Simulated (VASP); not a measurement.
# Nd3BeCl (Pm-3m) in VASP: a series of runs, part 2 of 2

VASP 6.6.1. Earlier steps stand in the parts before.

### 3 Relaxation of cell and atoms, PBE

This run uses another cell than the first one, of 31.69 Å³/atom.

Input file INCAR:

```
SYSTEM = Nd3BeCl
PREC     = Accurate       ! precision mode
ENCUT    = 600            ! plane-wave cutoff, eV
EDIFF    = 1E-7           ! SCF threshold, eV
ISMEAR   = 0              ! smearing method
SIGMA    = 0.1            ! smearing width, eV
LREAL    = .False.        ! projectors in reciprocal space
LASPH    = .True.         ! aspherical terms in the spheres
NELM     = 200            ! most SCF steps
ALGO     = Normal         ! electronic algorithm
ISIF     = 3              ! what is computed and relaxed
LWAVE    = .False.        ! write WAVECAR
LCHARG   = .False.        ! write CHGCAR
GGA      = PE             ! functional
IBRION   = 2              ! ionic algorithm
NSW      = 100            ! ionic steps
EDIFFG   = -0.01          ! ionic threshold
GGA_COMPAT= .False.      
NELMIN   = 4            
LMAXMIX  = 6              ! l up to which the mixer works
```

Input file KPOINTS:

```
Automatic mesh
0
Gamma
  8 8 8
  0 0 0
```

Input file POSCAR:

```
Nd3BeCl
1.0
    5.4112706015      0.0000000000      0.0000000000
    0.0000000000      5.4112706015      0.0000000000
    0.0000000000      0.0000000000      5.4112706015
Nd Be Cl
3 1 1
Direct
    0.5000000000      0.0000000000      0.5000000000
    0.5000000000      0.5000000000      0.0000000000
    0.0000000000      0.5000000000      0.5000000000
    0.5000000000      0.5000000000      0.5000000000
    0.0000000000      0.0000000000      0.0000000000
```

Potentials or basis: VASP PAW PBE potentials, release 64 (Nd_3, Be, Cl), 4f in core.

Command:

```sh
$ cat potpaw_PBE.64/Nd_3/POTCAR potpaw_PBE.64/Be/POTCAR potpaw_PBE.64/Cl/POTCAR > POTCAR
$ mpirun -np 1 vasp_std > vasp.out
```

OUTCAR:

```text
SYSTEM = Nd3BeCl
   PREC = Accurate
   ENCUT = 600
   EDIFF = 1E-7
   ISMEAR = 0
   LREAL = .False.
   LASPH = .True.
   NELM = 200
   ISIF = 3
   GGA = PE
   IBRION = 2
   NSW = 100
   EDIFFG = -0.01
   NELMIN = 4

 ion  position               nearest neighbor table
   1  0.500  0.000  0.500-   4 2.71   4 2.71
   2  0.500  0.500  0.000-   4 2.71   4 2.71
   3  0.000  0.500  0.500-   4 2.71   4 2.71
   4  0.500  0.500  0.500-   1 2.71   2 2.71   3 2.71   2 2.71   1 2.71   3 2.71
   5  0.000  0.000  0.000-

  LATTYP: Found a simple cubic cell.
 ALAT       =     5.4112706015

  Lattice vectors:

 A1 = (   5.4112706015,   0.0000000000,   0.0000000000)
 A2 = (   0.0000000000,   5.4112706015,   0.0000000000)
 A3 = (   0.0000000000,   0.0000000000,   5.4112706015)

Analysis of symmetry for initial positions (statically):
=====================================================================
 Subroutine PRICEL returns:
 Original cell was already a primitive cell.

 Routine SETGRP: Setting up the symmetry group for a
 simple cubic supercell.

[... 225 lines left out ...]
 val. band max:        3.0056697045   @ k =   0.2500   0.2500   0.0000
 cond. band min:       3.0139395773   @ k =   0.3750   0.0000   0.0000
 fundamental gap:      0.0082698729
 Fermi energy:         3.0089658034

 k-point     1 :       0.0000    0.0000    0.0000
  band No.  band energies     occupation
      1     -35.3304      2.00000
      2     -35.2608      2.00000
      3     -35.2608      2.00000
      4     -16.6787      2.00000
      5     -16.6787      2.00000
      6     -16.6787      2.00000
[... 661 lines left out ...]
     24       4.1288      0.00000
     25       4.2573      0.00000

 [... further k-points ...]

------------------------ aborting loop because EDIFF is reached ----------------------------------------

  FORCE on cell =-STRESS in cart. coord.  units (eV):
  Direction    XX          YY          ZZ          XY          YZ          ZX
  --------------------------------------------------------------------------------------
  -------------------------------------------------------------------------------------
  Total        0.0447082      0.0447082      0.0447082     -0.0000000     -0.0000000      0.0000000
  in kB        0.4467819      0.4467819      0.4467819     -0.0000000     -0.0000000      0.0000000
  external PRESSURE =       0.4467819 kB  Pullay stress =       0.0000000 kB

 VOLUME and BASIS-vectors are now :
 -----------------------------------------------------------------------------
  energy-cutoff  :      600.00
  volume of cell :      160.33
      direct lattice vectors                 reciprocal lattice vectors
     5.432513971 -0.000000000 -0.000000000     0.184076839  0.000000000 -0.000000000
    -0.000000000  5.432513971 -0.000000000     0.000000000  0.184076839 -0.000000000
     0.000000000  0.000000000  5.432513971     0.000000000  0.000000000  0.184076839

 POSITION                                       TOTAL-FORCE (eV/Angst)
 -----------------------------------------------------------------------------------
      2.71626      0.00000      2.71626         0.000000      0.000000      0.000000
      2.71626      2.71626     -0.00000        -0.000000     -0.000000      0.000000
      0.00000      2.71626      2.71626         0.000000      0.000000      0.000000
      2.71626      2.71626      2.71626        -0.000000     -0.000000     -0.000000
      0.00000      0.00000      0.00000        -0.000000     -0.000000      0.000000
 -----------------------------------------------------------------------------------
    total drift:                                0.000000      0.000000     -0.000000

  FREE ENERGIE OF THE ION-ELECTRON SYSTEM (eV)
  ---------------------------------------------------
  free  energy   TOTEN  =       -19.3637671476 eV

  energy  without entropy=      -19.3333030882  energy(sigma->0) =      -19.34853512

 reached required accuracy - stopping structural energy minimisation
```

OSZICAR:

```text
N       E                     dE             d eps       ncg     rms          rms(c)
DAV:   1     0.357141552230E+03    0.35714E+03   -0.20742E+04  1750   0.166E+03
DAV:   2     0.452469860292E+01   -0.35262E+03   -0.34909E+03  2047   0.379E+02
DAV:   3    -0.217483811877E+02   -0.26273E+02   -0.25945E+02  2937   0.832E+01
[... 21 lines left out ...]
DAV:   6    -0.193636811067E+02   -0.18094E-03   -0.19185E-04  2412   0.810E-02    0.490E-02
DAV:   7    -0.193637650187E+02   -0.83912E-04   -0.28875E-04  3122   0.797E-02    0.587E-03
DAV:   8    -0.193637669461E+02   -0.19274E-05   -0.89852E-06  2379   0.153E-02    0.171E-03
DAV:   9    -0.193637674260E+02   -0.47992E-06   -0.56034E-07  2192   0.342E-03    0.908E-04
DAV:  10    -0.193637671212E+02    0.30484E-06   -0.59222E-08  1180   0.155E-03    0.639E-04
DAV:  11    -0.193637671476E+02   -0.26412E-07   -0.17539E-08  1135   0.836E-04
   2 F= -.19363767E+02 E0= -.19348535E+02  d E =-.263974E-02
```

It took 3.4 min on 1 thread of Intel Xeon 6975P-C (Granite Rapids), shared host; peak memory 0.45 GiB.

Results:

```
Free energy                           : -19.3638 eV
Relaxed volume                        : 32.07 Å³/atom
Relaxed cell                          : a = 5.433 Å, b = 5.433 Å, c = 5.433 Å, α = 90.00°, β = 90.00°, γ = 90.00°
Space group after relaxing (to 0.1 Å) : Pm-3m (No. 221)
Energy gained by relaxing             : 0.5 meV/atom
Ionic steps                           : 2
Pressure after relaxing               : 0.0 GPa
Band gap on the k mesh                : zero (bands 21 and 22 overlap by 1.43 eV)
```

Step by step:
```tsv
step	energy change (eV)	largest force (eV/Å)	pressure (GPa)	volume (Å³)
1	0.0000	0.0000	0.41	158.45
2	-0.0026	0.0000	0.04	160.33
```

Final structure:
```xyz
5
Lattice="5.4325 0.0000 0.0000 0.0000 5.4325 0.0000 0.0000 0.0000 5.4325" Properties=species:S:1:pos:R:3 pbc="T T T"
Nd    2.7163    0.0000    2.7163
Nd    2.7163    2.7163    0.0000
Nd    0.0000    2.7163    2.7163
Be    2.7163    2.7163    2.7163
Cl    0.0000    0.0000    0.0000
```

Caveat: spin-orbit coupling is left out, which moves the levels of the heavy elements; the 4f electrons are frozen in the core, so they carry no moment and show no levels; the run has no spin polarisation. Spin polarisation is off, so any magnetic state and its effect on volume and gap are missing.
